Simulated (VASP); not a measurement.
# La (P6_3/mmc) in VASP: single point with PBE

Aim: the single point of La with PBE.

Program: VASP 6.6.1. These are calculated values, not measurements. Logs are shortened: lines on timing, memory, paths and dates and some standing lists are left out, and cuts for length are marked.

### Step 1. The cell of the first run

The structure is hexagonal, space group P6_3/mmc (No. 194). The conventional cell has a = 3.770 Å, b = 3.770 Å, c = 12.098 Å, α = 90.00°, β = 90.00°, γ = 120.00°. La (site symmetry -3m) has 12 La at 3.73 to 3.77 Å within 4.9 Å. Within 4.9 Å of La (site symmetry -6m2) lie 12 La at 3.73 to 3.77 Å.

### Step 2. Single point, PBE

Contents of POSCAR:

```
La
1.0
    3.7696701306      0.0000000000      0.0000000000
   -1.8848350653      3.2646300970      0.0000000000
    0.0000000000      0.0000000000     12.0984616132
La
4
Direct
    0.0000000000      0.0000000000      0.0000000000
    0.0000000000      0.0000000000      0.5000000000
    0.3333333333      0.6666666667      0.2500000000
    0.6666666667      0.3333333333      0.7500000000
```

Contents of INCAR.step1:

```
PREC     = Accurate       # precision mode
ENCUT    = 520            # plane-wave cutoff, eV
EDIFF    = 1E-6           # SCF threshold, eV
ISMEAR   = -1             # smearing method
SIGMA    = 0.08           # smearing width, eV
LREAL    = False          # projectors in reciprocal space
LASPH    = True           # aspherical terms in the spheres
NELM     = 80             # most SCF steps
ALGO     = Normal         # electronic algorithm
ISIF     = 2              # what is computed and relaxed
LWAVE    = False          # write WAVECAR
LCHARG   = True           # write CHGCAR
LMAXMIX  = 6              # l up to which the mixer works
GGA      = PE             # functional
NBANDS   = 30             # bands
```

Contents of KPOINTS.step1:

```
regular mesh
0
Gamma
  9 9 3
```

Contents of INCAR.step2:

```
PREC     = Accurate       # precision mode
ENCUT    = 520            # plane-wave cutoff, eV
EDIFF    = 1E-6           # SCF threshold, eV
ISMEAR   = -5             # smearing method
SIGMA    = 0.08           # smearing width, eV
LREAL    = False          # projectors in reciprocal space
LASPH    = True           # aspherical terms in the spheres
NELM     = 80             # most SCF steps
ALGO     = Normal         # electronic algorithm
ISIF     = 2              # what is computed and relaxed
LWAVE    = False          # write WAVECAR
LCHARG   = False          # write CHGCAR
LMAXMIX  = 6              # l up to which the mixer works
GGA      = PE             # functional
LORBIT   = 10             # projections on sites
NEDOS    = 2001           # points of the DOS
ICHARG   = 11             # starting density
```

Contents of KPOINTS.step2:

```
regular mesh
0
Gamma
  14 14 5
```

Potentials or basis: VASP PAW PBE potentials, release 64 (La).

Started as:

```console
cat potpaw_PBE.64/La/POTCAR > POTCAR
cp INCAR.step1 INCAR
cp KPOINTS.step1 KPOINTS
mpirun -np 1 vasp_std > vasp.out
cp INCAR.step2 INCAR
cp KPOINTS.step2 KPOINTS
mpirun -np 1 vasp_std > vasp.out
```

OUTCAR:

```text
PREC = Accurate
   ENCUT = 520
   EDIFF = 1E-6
   ISMEAR = -5
   LREAL = False
   LASPH = True
   NELM = 80
   ISIF = 2
   GGA = PE
   LORBIT = 10
   ICHARG = 11

 ion  position               nearest neighbor table
   1  0.000  0.000  0.000-
   2  0.000  0.000  0.500-
   3  0.333  0.667  0.250-
   4  0.667  0.333  0.750-

  LATTYP: Found a hexagonal cell.
 ALAT       =     3.7696701306
 C/A-ratio  =     3.2094218311

  Lattice vectors:

 A1 = (   3.7696701306,   0.0000000000,   0.0000000000)
 A2 = (  -1.8848350653,   3.2646300970,   0.0000000000)
 A3 = (   0.0000000000,   0.0000000000,  12.0984616132)

Analysis of symmetry for initial positions (statically):
=====================================================================
 Subroutine PRICEL returns:
 Original cell was already a primitive cell.

 Routine SETGRP: Setting up the symmetry group for a
 hexagonal supercell.

 Subroutine GETGRP returns: Found 24 space group operations
 (whereof 12 operations were pure point group operations)
 out of a pool of 24 trial point group operations.

The static configuration has the point symmetry D_3d.
 The point group associated with its full space group is D_6h.

Analysis of symmetry for dynamics (positions and initial velocities):
=====================================================================
 Subroutine PRICEL returns:
 Original cell was already a primitive cell.

 Routine SETGRP: Setting up the symmetry group for a
 hexagonal supercell.

 Subroutine GETGRP returns: Found 24 space group operations
 (whereof 12 operations were pure point group operations)
 out of a pool of 24 trial point group operations.

The dynamic configuration has the point symmetry D_3d.
 The point group associated with its full space group is D_6h.

 Subroutine INISYM returns: Found 24 space group operations
 (whereof 12 operations are pure point group operations),
 and found     1 'primitive' translations

----------------------------------------------------------------------------------------

                                     Primitive cell

  volume of cell :     148.8907

  direct lattice vectors                    reciprocal lattice vectors
[... 98 lines left out ...]
   NFREE  =      0    steps in history (QN), initial steepest desc. (CG)
   ISIF   =      2    stress and relaxation
   ISYM   =      2    0-nonsym 1-usesym 2-fastsym
   POTIM  = 0.5000    time-step for ionic-motion
   TEBEG  =    0.0;   TEEND  =   0.0 temperature during run
   PSTRESS=    0.0 pullay stress
   NELECT =      44.0000    total number of electrons
   NUPDOWN=      -1.0000    fix difference up-down
   EMIN   =  10.00;   EMAX   =-10.00  energy-range for DOS
   EFERMI =   0.00;   METHOD = LEGACY
   ISMEAR =    -5;   SIGMA  =   0.08  broadening in eV -4-tet -1-fermi 0-gaus
   EFERMI_NEDOS =   21; number of points for ismear=-14 and -15
   IALGO  =     38    algorithm
   IMIX   =      4    mixing-type and parameters
     AMIX     =   0.40;   BMIX     =  1.00
     AMIX_MAG =   1.60;   BMIX_MAG =  1.00
  volume/ion in A,a.u.               =      37.22       251.19
  Fermi-wavevector in a.u.,A,eV,Ry     =   1.090444  2.060640 16.178244  1.189067
  Thomas-Fermi vector in A             =   2.226668
   LORBIT       =     10    0 simple, 1 ext, 2 COOP (PROOUT), +10 PAW based schemes
   GGA     = PE    functional components
   LHFCALC =     F    Hartree Fock is set to
   AEXX    =    0.0000 exact exchange contribution
   IVDW    =     0    specifies the selected vdW correction
   LEPSILON=     F    determine dielectric tensor
   LRPA    =     F    only Hartree local field effects (RPA)
 non-spin polarized calculation
 Fermi weights with tetrahedron method with Bloechl corrections
  energy-cutoff  :      520.00
  volume of cell :      148.89
 maximum number of plane-waves:      4037
 NGX is ok and might be reduce to    28

 number of electron      43.9999998 magnetization

 Free energy of the ion-electron system (eV)
  ---------------------------------------------------
  ext. energy  EPLUGINS =         0.00000000
  ---------------------------------------------------
  free energy    TOTEN  =       -19.54016281 eV

  energy without entropy =      -19.54016281  energy(sigma->0) =      -19.54016281

 E-fermi :   7.8776     XC(G=0):  -9.5517

 val. band max:        7.8644980625   @ k =   0.3571   0.2857   0.2000
 cond. band min:       7.8490050573   @ k =   0.2143   0.2143   0.4000
 fundamental gap:     -0.0154930051
 Fermi energy:         7.8775748018

 k-point     1 :       0.0000    0.0000    0.0000
  band No.  band energies     occupation
      1     -25.0267      2.00000
      2     -24.9267      2.00000
      3     -24.9228      2.00000
      4     -24.8194      2.00000
      5      -9.4211      2.00000
      6      -8.7581      2.00000
[... 685 lines left out ...]
     25       8.5039      0.00000
     26       8.7009      0.00000

 [... further k-points ...]

------------------------ aborting loop because EDIFF is reached ----------------------------------------

  FORCE on cell =-STRESS in cart. coord.  units (eV):
  Direction    XX          YY          ZZ          XY          YZ          ZX
  --------------------------------------------------------------------------------------
  -------------------------------------------------------------------------------------
  Total       -0.2948320     -0.2948320     -0.1515026      0.0000000      0.0000000     -0.0000000
  in kB       -3.1726179     -3.1726179     -1.6302834      0.0000000      0.0000000     -0.0000000
  external PRESSURE =      -2.6585064 kB  Pullay stress =       0.0000000 kB

 VOLUME and BASIS-vectors are now :
 -----------------------------------------------------------------------------
  energy-cutoff  :      520.00
  volume of cell :      148.89
      direct lattice vectors                 reciprocal lattice vectors
     3.769670131  0.000000000  0.000000000     0.265275201  0.153156708  0.000000000
    -1.884835065  3.264630097  0.000000000     0.000000000  0.306313417  0.000000000
     0.000000000  0.000000000 12.098461613     0.000000000  0.000000000  0.082655137

 POSITION                                       TOTAL-FORCE (eV/Angst)
 -----------------------------------------------------------------------------------
      0.00000      0.00000      0.00000        -0.000000     -0.000000     -0.000000
      0.00000      0.00000      6.04923        -0.000000     -0.000000     -0.000000
     -0.00000      2.17642      3.02462        -0.000000      0.000000      0.000000
      1.88484      1.08821      9.07385         0.000000     -0.000000      0.000000
 -----------------------------------------------------------------------------------
    total drift:                                0.000000     -0.000000     -0.000000

  FREE ENERGIE OF THE ION-ELECTRON SYSTEM (eV)
  ---------------------------------------------------
  free  energy   TOTEN  =       -19.5401628132 eV

  energy  without entropy=      -19.5401628132  energy(sigma->0) =      -19.54016281

 total charge

# of ion       s       p       d       f       tot
--------------------------------------------------
    1        2.066   5.553   0.888   0.087   8.593
    2        2.066   5.553   0.888   0.087   8.593
    3        2.068   5.559   0.883   0.078   8.588
    4        2.068   5.559   0.883   0.078   8.588
--------------------------------------------------
tot          8.267  22.224   3.542   0.329  34.362
```

OUTCAR.step1:

```text
PREC = Accurate
   ENCUT = 520
   EDIFF = 1E-6
   ISMEAR = -1
   LREAL = False
   LASPH = True
[... 1020 lines left out ...]
      0.00000      0.00000      6.04923         0.000000      0.000000     -0.000000
     -0.00000      2.17642      3.02462        -0.000000      0.000000      0.000000
      1.88484      1.08821      9.07385         0.000000      0.000000      0.000000
 -----------------------------------------------------------------------------------
    total drift:                                0.000000     -0.000000      0.000000

  FREE ENERGIE OF THE ION-ELECTRON SYSTEM (eV)
  ---------------------------------------------------
  free  energy   TOTEN  =       -19.6079788088 eV

  energy  without entropy=      -19.4669952538  energy(sigma->0) =      -19.53748703
```

Wall time 3.2 min (1 thread of Intel Xeon 6975P-C (Granite Rapids), shared host); peak memory 0.41 GiB.

Results:

```yaml
Valence_electrons_inside_the_program's_atomic_spheres: La 8.59
```

Caveat: spin-orbit coupling is left out, which moves the levels of the heavy elements.
